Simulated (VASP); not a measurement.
## SnO2: single point with PBEsol

Crystal: SnO2.

```
Sn O
1.0
    -2.00550    2.00550    5.12274
     2.00550   -2.00550    5.12274
     2.00550    2.00550   -5.12274
Sn O
2 4
Cartesian
  0.0000 2.0055 2.5614
  0.0000 0.0000 0.0000
  0.0000 0.0000 7.5865
  0.0000 2.0055 4.6404
  0.0000 0.0000 2.0790
  0.0000 2.0055 0.4824
```

This cell differs from its parent crystal: atom 3 (O) moved by -0.000 Å along [0 1 0] and -0.580 Å along [0 0 1].

```yaml
Program: VASP 6.6.1
Task: single point
Functional: PBEsol
Potentials_or_basis: VASP PAW PBE potentials, release 64 (Sn_d, O)
Cutoff: 520 eV
k_mesh: 10 × 10 × 10
Occupations: gaussian, width 0.05 eV
Spin: no spin polarisation
```

The pressure is -0.8 GPa. The largest force is 2.588 eV/Å. The band gap on the k mesh is 0.20 eV (least direct gap 0.90 eV).

Forces in eV/Å, atoms in the order of the input:
```
Sn   0.000  0.000 -0.735
Sn   0.000  0.000  0.689
O    0.000  0.000  2.588
O    0.000  0.000 -0.955
O    0.000  0.000 -0.158
O    0.000  0.000 -1.428
```

Stress tensor (GPa, compression positive):
```
 1.62  0.00  0.00
 0.00 -0.40  0.00
 0.00  0.00 -3.69
```

Levels at points of the mesh, in eV from the valence-band top:
```
           k point  band 24  band 25  band 26  band 27  band 28  band 29
(0.00, 0.00, 0.00)    -1.46    -1.02    -0.70     0.20     3.70     7.58
(0.50, 0.00, 0.00)    -1.50    -1.38    -1.19     2.34     4.74     6.46
(0.00, 0.50, 0.00)    -1.47    -1.06    -0.93     3.69     5.36     6.23
(0.50, 0.50, 0.00)    -1.19    -0.79    -0.01     4.75     5.28     6.35
(0.50, 0.50, 0.50)    -1.58    -0.98    -0.69     1.37     3.35     5.95
```

It took 28 min on 1 thread of Oxide Virtual Turin-like Processor (shared host), peak memory 0.55 GiB.

Caveat: the cell differs from its parent crystal (atom 3 (O) moved by -0.000 Å along [0 1 0] and -0.580 Å along [0 0 1]); the stress differs along the axes, from -4 to 2 GPa; semilocal functionals underestimate gaps, and a narrow one can read as zero; the PAW data sets were made with another functional, which shifts forces and pressure a little; spin-orbit coupling is left out, which moves the levels of the heavy elements. A k mesh can miss the band edges.
